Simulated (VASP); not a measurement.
# Cu (I4/mmm) in VASP: further runs

Cu is run at these levels: PBEsol; tasks: single point.

Everything below comes from runs of VASP 6.6.1. Logs are shortened: lines on timing, memory, paths and dates and some standing lists are left out, and cuts for length are marked.

## (1) The cell of the first run

The structure is tetragonal, space group I4/mmm (No. 139). The conventional cell has a = 2.625 Å, b = 2.625 Å, c = 3.021 Å, α = 90.00°, β = 90.00°, γ = 90.00°. Cu (site symmetry 4/mmm) has 14 Cu at 2.39 to 3.02 Å within 3.2 Å.

## (2) Single point, PBEsol (10.41 Å³/atom)

Input file INCAR:

```
  PREC = Accurate
  ENCUT = 520
  EDIFF = 1E-6
  ISMEAR = 0
  SIGMA = 0.15
  LREAL = False
  LASPH = True
  NELM = 60
  ALGO = Normal
  ISIF = 2
  LWAVE = False
  LCHARG = False
  GGA = PS
  NBANDS = 12
```

Input file KPOINTS:

```
regular mesh
0
Gamma
  24 24 24
```

Input file POSCAR:

```
Cu
1.0
    0.0000000000      1.8559271533      1.5105391101
    1.8559271533      0.0000000000      1.5105391101
    1.8559271533      1.8559271533      0.0000000000
Cu
1
Direct
    0.0000000000      0.0000000000      0.0000000000
```

Potentials or basis: VASP PAW PBE potentials, release 64 (Cu).

Started as:

```sh
> cat potpaw_PBE.64/Cu/POTCAR > POTCAR
> mpirun -np 1 vasp_std > vasp.out
```

OUTCAR:

```text
PREC = Accurate
   ENCUT = 520
   EDIFF = 1E-6
   ISMEAR = 0
   LREAL = False
   LASPH = True
   NELM = 60
   ISIF = 2
   GGA = PS

 ion  position               nearest neighbor table
   1  0.000  0.000  0.000-

  LATTYP: Found a body centered tetragonal cell.
 ALAT       =     2.6246773510
 C/A-ratio  =     1.1510284184

  Lattice vectors:

 A1 = (   0.0000000000,  -1.8559271533,  -1.5105391101)
 A2 = (   0.0000000000,   1.8559271533,  -1.5105391101)
 A3 = (   1.8559271533,   0.0000000000,   1.5105391101)

Analysis of symmetry for initial positions (statically):
=====================================================================
 Subroutine PRICEL returns:
 Original cell was already a primitive cell.

 Routine SETGRP: Setting up the symmetry group for a
 body centered tetragonal supercell.

 Subroutine GETGRP returns: Found 16 space group operations
 (whereof 16 operations were pure point group operations)
 out of a pool of 16 trial point group operations.

The static configuration has the point symmetry D_4h.

Analysis of symmetry for dynamics (positions and initial velocities):
=====================================================================
 Subroutine PRICEL returns:
 Original cell was already a primitive cell.

 Routine SETGRP: Setting up the symmetry group for a
 body centered tetragonal supercell.

 Subroutine GETGRP returns: Found 16 space group operations
 (whereof 16 operations were pure point group operations)
 out of a pool of 16 trial point group operations.

The dynamic configuration has the point symmetry D_4h.

 Subroutine INISYM returns: Found 16 space group operations
 (whereof 16 operations are pure point group operations),
 and found     1 'primitive' translations

----------------------------------------------------------------------------------------

                                     Primitive cell

  volume of cell :      10.4060

  direct lattice vectors                    reciprocal lattice vectors
     0.000000000  1.855927153  1.510539110    -0.269407126  0.269407126  0.331007649
     1.855927153  0.000000000  1.510539110     0.269407126 -0.269407126  0.331007649
     1.855927153  1.855927153  0.000000000     0.269407126  0.269407126 -0.331007649

  length of vectors
     2.392946719  2.392946719  2.624677351     0.504704332  0.504704332  0.504704332

  position of ions in fractional coordinates (direct lattice)
     0.000000000  0.000000000  0.000000000

  ion indices of the primitive-cell ions
   primitive index   ion index
                 1           1

----------------------------------------------------------------------------------------

 KPOINTS: regular mesh

Automatic generation of k-mesh.
 Grid dimensions read from file:
 generate k-points for:   24   24   24

 Generating k-lattice:

  Cartesian coordinates                     Fractional coordinates (reciprocal lattice)
    -0.011225297  0.011225297  0.013791985     0.041666667  0.000000000  0.000000000
     0.011225297 -0.011225297  0.013791985     0.000000000  0.041666667  0.000000000
     0.011225297  0.011225297 -0.013791985     0.000000000  0.000000000  0.041666667

  Length of vectors
     0.021029347  0.021029347  0.021029347

  Shift w.r.t. Gamma in fractional coordinates (k-lattice)
     0.000000000  0.000000000  0.000000000

 Subroutine IBZKPT returns following result:
 ===========================================

 Found   1063 irreducible k-points:

 Following reciprocal coordinates:
            Coordinates               Weight
  0.000000  0.000000  0.000000      1.000000
  0.041667 -0.000000  0.000000      8.000000
  0.083333 -0.000000  0.000000      8.000000
  0.125000 -0.000000  0.000000      8.000000
  0.166667 -0.000000  0.000000      8.000000
  0.208333 -0.000000  0.000000      8.000000
[... 16 lines left out ...]
  0.416667  0.041667  0.000000      8.000000
  0.458333  0.041667  0.000000      8.000000
 [... further k-points ...]
   k-points           NKPTS =   1063   k-points in BZ     NKDIM =   1063   number of bands    NBANDS=     12
   number of dos      NEDOS =    301   number of ions     NIONS =      1
   total plane-waves  NPLWV =   6480
   dimension x,y,z NGX =    18 NGY =   18 NGZ =   20
   dimension x,y,z NGXF=    36 NGYF=   36 NGZF=   40
   ions per type =               1
   NGX,Y,Z   is equivalent  to a cutoff of  12.51, 12.51, 12.67 a.u.
   NGXF,Y,Z  is equivalent  to a cutoff of  25.01, 25.01, 25.34 a.u.
 SYSTEM =  unknown system
   PREC   = accura    normal or accurate (medium, high low for compatibility)
   ISTART =      0    job   : 0-new  1-cont  2-samecut
   ICHARG =      2    charge: 1-file 2-atom 10-const
   ISPIN  =      1    spin polarized calculation?
   LNONCOLLINEAR =      F non collinear calculations
   LSORBIT =      F    spin-orbit coupling
   LASPH  =      T    aspherical Exc in radial PAW
   ENCUT  =  520.0 eV  38.22 Ry    6.18 a.u.   4.45  4.45  4.88*2*pi/ulx,y,z
   NELM   =     60;   NELMIN=  2; NELMDL= -5     # of ELM steps
   EDIFF  = 0.1E-05   stopping-criterion for ELM
   LREAL  =      F    real-space projection
   EDIFFG = 0.1E-04   stopping-criterion for IOM
   NSW    =      0    number of steps for IOM
   IBRION =     -1    ionic relax: 0-MD 1-quasi-New 2-CG
   NFREE  =      0    steps in history (QN), initial steepest desc. (CG)
   ISIF   =      2    stress and relaxation
   ISYM   =      2    0-nonsym 1-usesym 2-fastsym
   POTIM  = 0.5000    time-step for ionic-motion
   TEBEG  =    0.0;   TEEND  =   0.0 temperature during run
   PSTRESS=    0.0 pullay stress
   NELECT =      11.0000    total number of electrons
   NUPDOWN=      -1.0000    fix difference up-down
   EMIN   =  10.00;   EMAX   =-10.00  energy-range for DOS
   EFERMI =   0.00;   METHOD = LEGACY
   ISMEAR =     0;   SIGMA  =   0.15  broadening in eV -4-tet -1-fermi 0-gaus
   EFERMI_NEDOS =   21; number of points for ismear=-14 and -15
   IALGO  =     38    algorithm
   IMIX   =      4    mixing-type and parameters
     AMIX     =   0.40;   BMIX     =  1.00
     AMIX_MAG =   1.60;   BMIX_MAG =  1.00
  volume/ion in A,a.u.               =      10.41        70.22
  Fermi-wavevector in a.u.,A,eV,Ry     =   1.667674  3.151447 37.839653  2.781136
  Thomas-Fermi vector in A             =   2.753655
   LORBIT       =      0    0 simple, 1 ext, 2 COOP (PROOUT), +10 PAW based schemes
   GGA     = PS    functional components
   LHFCALC =     F    Hartree Fock is set to
   AEXX    =    0.0000 exact exchange contribution
   IVDW    =     0    specifies the selected vdW correction
   LEPSILON=     F    determine dielectric tensor
   LRPA    =     F    only Hartree local field effects (RPA)
 non-spin polarized calculation
 Gauss-broadening in eV      SIGMA  =   0.15
  energy-cutoff  :      520.00
  volume of cell :       10.41
 maximum number of plane-waves:       292
 NGX is ok and might be reduce to    18

 number of electron      11.0000009 magnetization

 Free energy of the ion-electron system (eV)
  ---------------------------------------------------
  ext. energy  EPLUGINS =         0.00000000
  ---------------------------------------------------
  free energy    TOTEN  =        -4.22733684 eV

  energy without entropy =       -4.22366253  energy(sigma->0) =       -4.22549969

 E-fermi :   9.1002     XC(G=0): -13.6650

 val. band max:        9.0990626814   @ k =  -0.2083   0.0833   0.2917
 cond. band min:       9.1076525581   @ k =  -0.2083   0.1250   0.2917
 fundamental gap:      0.0085898766
 Fermi energy:         9.1002000987

 k-point     1 :       0.0000    0.0000    0.0000
  band No.  band energies     occupation
      1      -1.3226      2.00000
      2       5.4210      2.00000
      3       5.4210      2.00000
      4       5.9868      2.00000
      5       6.3643      2.00000
      6       6.9468      2.00000
      7      33.5828      0.00000
      8      35.8951      0.00000
      9      35.8951      0.00000
     10      38.2158      0.00000
     11      39.0345      0.00000
     12      39.8819      0.00000

 k-point     2 :       0.0417   -0.0000    0.0000
  band No.  band energies     occupation
      1      -1.2517      2.00000
      2       5.4208      2.00000
      3       5.4333      2.00000
      4       5.9895      2.00000
      5       6.3582      2.00000
      6       6.9379      2.00000
      7      33.2435      0.00000
      8      35.2367      0.00000
      9      35.7042      0.00000
     10      37.5336      0.00000
     11      39.3804      0.00000
     12      39.9359      0.00000

 k-point     3 :       0.0833   -0.0000    0.0000
  band No.  band energies     occupation
      1      -1.0407      2.00000
      2       5.4180      2.00000
      3       5.4609      2.00000
      4       6.0069      2.00000
      5       6.3425      2.00000
      6       6.9139      2.00000
      7      31.8592      0.00000
      8      34.4065      0.00000
      9      35.2377      0.00000
     10      36.8947      0.00000
     11      39.4045      0.00000
     12      39.5416      0.00000
[... 286 lines left out ...]
 k-point    23 :       0.4167    0.0417    0.0000
  band No.  band energies     occupation
      1       3.0963      2.00000
      2       5.0748      2.00000
      3       6.2589      2.00000
      4       6.3314      2.00000
      5       7.3584      2.00000
      6       7.4288      2.00000
      7      15.6453      0.00000
      8      29.1064      0.00000
      9      29.4340      0.00000
     10      34.5299      0.00000
     11      37.0952      0.00000
     12      40.4388      0.00000

 k-point    24 :       0.4583    0.0417    0.0000
  band No.  band energies     occupation
      1       3.2278      2.00000
      2       5.0371      2.00000
      3       6.2378      2.00000
      4       6.6237      2.00000
      5       7.5311      2.00000
      6       7.8464      2.00000
      7      14.3545      0.00000
      8      28.9215      0.00000
      9      29.2942      0.00000
     10      34.2347      0.00000
     11      36.9496      0.00000
     12      39.7970      0.00000

 [... further k-points ...]

------------------------ aborting loop because EDIFF is reached ----------------------------------------

  FORCE on cell =-STRESS in cart. coord.  units (eV):
  Direction    XX          YY          ZZ          XY          YZ          ZX
  --------------------------------------------------------------------------------------
  -------------------------------------------------------------------------------------
  Total        1.1428564      1.1428564      1.3696275      0.0000000      0.0000000     -0.0000000
  in kB      175.9618080    175.9618080    210.8770072      0.0000000      0.0000000     -0.0000000
  external PRESSURE =     187.6002077 kB  Pullay stress =       0.0000000 kB

 VOLUME and BASIS-vectors are now :
 -----------------------------------------------------------------------------
  energy-cutoff  :      520.00
  volume of cell :       10.41
      direct lattice vectors                 reciprocal lattice vectors
     0.000000000  1.855927153  1.510539110    -0.269407126  0.269407126  0.331007649
     1.855927153  0.000000000  1.510539110     0.269407126 -0.269407126  0.331007649
     1.855927153  1.855927153  0.000000000     0.269407126  0.269407126 -0.331007649

 POSITION                                       TOTAL-FORCE (eV/Angst)
 -----------------------------------------------------------------------------------
      0.00000      0.00000      0.00000        -0.000000      0.000000      0.000000
 -----------------------------------------------------------------------------------
    total drift:                                0.000000      0.000000      0.000000

  FREE ENERGIE OF THE ION-ELECTRON SYSTEM (eV)
  ---------------------------------------------------
  free  energy   TOTEN  =        -4.2273368383 eV

  energy  without entropy=       -4.2236625338  energy(sigma->0) =       -4.22549969
```

It took 2.9 min on 1 thread of Intel Xeon 8259CL, shared host; peak memory 0.23 GiB.

Results:

```
Free energy            : -4.2273 eV
Pressure               : 18.8 GPa
Band gap on the k mesh : zero (an odd number of electrons rules out a gap without spin polarisation)
```

Caveat: the cell stands under pressure; the PAW data sets were made with another functional, which shifts forces and pressure a little.

## (3) Single point, PBEsol (11.31 Å³/atom)

This run uses another cell than the first one, of 11.31 Å³/atom.

Input file INCAR:

```
PREC = Accurate
ENCUT = 520
EDIFF = 1E-6
ISMEAR = 0
SIGMA = 0.15
LREAL = False
LASPH = True
NELM = 100
ALGO = Fast
ISIF = 2
LWAVE = False
LCHARG = False
GGA = PS
NBANDS = 12
```

Input file KPOINTS:

```
Automatic mesh
0
Gamma
  24 24 24
```

Input file POSCAR:

```
Cu
1.0
    0.0000000000      1.8438243841      1.6634983593
    1.8438243841      0.0000000000      1.6634983593
    1.8438243841      1.8438243841      0.0000000000
Cu
1
Direct
    0.0000000000      0.0000000000      0.0000000000
```

Potentials or basis: VASP PAW PBE potentials, release 64 (Cu).

Started as:

```sh
> cat potpaw_PBE.64/Cu/POTCAR > POTCAR
> mpirun -np 1 vasp_std > vasp.out
```

Run time: 3.7 min. Hardware: 1 thread of Intel Xeon 8259CL, shared host; peak memory 0.24 GiB.

The run converged. Its results:

* Free energy: -4.2987 eV
* Pressure: 1.1 GPa
* Band gap on the k mesh: zero (an odd number of electrons rules out a gap without spin polarisation)

Stress tensor (GPa, compression positive):
```
-0.18  0.00  0.00
 0.00 -0.18  0.00
 0.00  0.00  3.69
```

Levels at points of the mesh, in eV from the Fermi level:
```tsv
k point	band 4	band 5	band 6	band 7	band 8	band 9
(0.00, 0.00, 0.00)	-2.82	-2.55	-2.07	23.14	25.78	25.78
(0.50, 0.00, 0.00)	-1.79	-1.56	-1.13	4.01	20.37	21.06
(0.50, 0.50, 0.00)	-1.50	-1.50	3.09	9.32	11.75	11.75
(0.50, 0.00, 0.50)	-1.70	-1.40	0.70	6.50	14.31	14.39
```

Caveat: the PAW data sets were made with another functional, which shifts forces and pressure a little.

## (4) Single point, PBEsol (11.31 Å³/atom)

This run uses another cell than the first one, of 11.31 Å³/atom.

Input file INCAR:

```
  PREC = Accurate
  ENCUT = 520
  EDIFF = 1E-6
  ISMEAR = 0
  SIGMA = 0.15
  LREAL = F
  LASPH = T
  NELM = 80
  ALGO = Normal
  ISIF = 2
  LWAVE = F
  LCHARG = F
  GGA = PS
  NBANDS = 12
```

Input file KPOINTS:

```
regular mesh
0
Gamma
  24 24 24
```

Input file POSCAR:

```
Cu
1.0
    0.0000000000      1.7215062187      1.9082896434
    1.7215062187      0.0000000000      1.9082896434
    1.7215062187      1.7215062187      0.0000000000
Cu
1
Direct
    0.0000000000      0.0000000000      0.0000000000
```

Started as:

```sh
> cat potpaw_PBE.64/Cu/POTCAR > POTCAR
> mpirun -np 1 vasp_std > vasp.out
```

It took 3.3 min on 1 thread of Intel Xeon 8259CL, shared host; peak memory 0.25 GiB.

It converged, with:

* Free energy: -4.2901 eV
* Pressure: 1.3 GPa
* Band gap on the k mesh: zero (an odd number of electrons rules out a gap without spin polarisation)

Stress tensor (GPa, compression positive):
```
 4.43  0.00  0.00
 0.00  4.43  0.00
 0.00  0.00 -4.82
```

Levels at points of the mesh, in eV from the Fermi level:
```tsv
k point	band 4	band 5	band 6	band 7	band 8	band 9
(0.00, 0.00, 0.00)	-2.98	-2.62	-2.05	23.11	25.59	26.12
(0.50, 0.00, 0.00)	-1.79	-1.61	-1.16	3.99	19.21	23.39
(0.50, 0.50, 0.00)	-1.58	-1.58	0.02	5.62	15.08	15.08
(0.50, 0.00, 0.50)	-1.74	-1.35	2.20	8.32	12.54	12.75
```

Caveat: the stress differs along the axes, from -5 to 4 GPa; the PAW data sets were made with another functional, which shifts forces and pressure a little.

## (5) Overview

```tsv
cell	gap on the mesh (eV)	pressure (GPa)
a = 2.393, b = 2.393, c = 2.625 Å, angles 56.7, 56.7, 66.5°, 1 atom	none	18.8
a = 2.483, b = 2.483, c = 2.608 Å, angles 58.3, 58.3, 63.3°, 1 atom	none	1.1
a = 2.570, b = 2.570, c = 2.435 Å, angles 61.7, 61.7, 56.5°, 1 atom	none	1.3
```

Alike in all rows: task single point; level PBEsol; potentials or basis VASP PAW PBE potentials, release 64 (Cu); no spin polarisation; k mesh 24 × 24 × 24; cutoff (eV) 520; smearing gaussian 0.15 eV.

Caveats: the PAW data sets were made with another functional, which shifts forces and pressure a little; the cell stands under pressure (at least some runs); the stress differs along the axes, from -5 to 4 GPa (at least some runs).

Total energies depend on the potentials used, so only differences within one code and one set of settings carry meaning.
